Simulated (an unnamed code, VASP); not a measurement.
# NaRu: VASP beside the unnamed code

Contents of INCAR:

```
ALGO = Fast
EDIFF = 1E-6
EDIFFG = -0.04
ENCUT = 600
GGA = PE
IBRION = 2
ISIF = 3
ISMEAR = 0
LASPH = T
LCHARG = F
LREAL = F
LWAVE = F
NELM = 80
NSW = 90
PREC = Accurate
SIGMA = 0.1
```

KPOINTS

```
k-points
0
Gamma
  6 6 4
```

File POSCAR:

```
NaRu
1.0
    3.0023100191      0.0000000000      0.0000000000
   -1.5011550095      2.6000767466      0.0000000000
    0.0000000000      0.0000000000      4.5018390812
Na Ru
1 1
Direct
    0.6666666667      0.3333333333      0.0000000000
    0.0000000000      0.0000000000      0.5000000000
```

Input for the unnamed code:

```yaml
crystal:
  lattice:
    - [3.0023100191, 0.0, 0.0]
    - [-1.5011550095, 2.6000767466, 0.0]
    - [0.0, 0.0, 4.5018390812]
  atoms:
    - { symbol: Na, position: [0.6666666667, 0.3333333333, 0.0] }
    - { symbol: Ru, position: [0.0, 0.0, 0.5] }
basis:
  ecutwfc: 420
kpoints:
  mp_grid: { grid: [6, 6, 4] }
hamiltonian:
  xc: pbe
scf:
  occupations: { method: gaussian, width: 0.1 }
  lower_state_search: "off"
output:
  forces: true
  stress: true
  eigenvalues: true
relax:
  adjacent_minimum: "off"
  f_tol: 0.04
  max_steps: 70
  cell: { stress_tol: 0.4 }
```

Alike in both runs: task relaxation of cell and atoms; functional PBE; k mesh 6 × 6 × 4; occupations gaussian, width 0.1 eV; no spin polarisation.

```csv
,VASP,unnamed code
version,VASP 6.6.1,unnamed code
potentials or method,"VASP PAW PBE potentials, release 64 (Na_pv, Ru_pv)","scalar-relativistic, plane waves, PAW"
plane-wave cutoff (eV),600,420
valence electrons in the cell,21,25
```

```tsv
	VASP	unnamed code	unnamed code less VASP
gap on the k mesh at the Fermi level, each at its own relaxed structure (eV)	none	none	-
relaxed volume (Å³/atom)	16.58	16.55	-0.022
relaxed length of the cell vector where the two differ most in proportion (Å)	2.709	2.707	-0.0020
```

A gap of «none» marks a metal or a gap that the smearing closes. VASP's potentials hold 21 valence electrons a cell and the unnamed code's 25, so a difference there can come from the potentials and not from the codes.

The k mesh is coarse, so the values compare programs but aren't converged.

How long it took:

|  | VASP | unnamed code |
| --- | --- | --- |
| wall time | not given | 11 s |
| run on | 1 core | 1 thread |
| processor | Intel Xeon 6975P-C (Granite Rapids) | Intel Xeon Platinum 8488C (Sapphire Rapids) |
| launch command | `mpirun -np 1 vasp_std > vasp.out` | `dft run input.yaml --threads 1 --pin off --max-ram 2560MiB --backend cpu --events-out ev --progress --plain --runs-dir out` |

Each time is that of a single run on a host shared with other jobs, which can slow it. The unnamed code's time covers its whole relaxation, of 8 steps. The unnamed code was a development build.
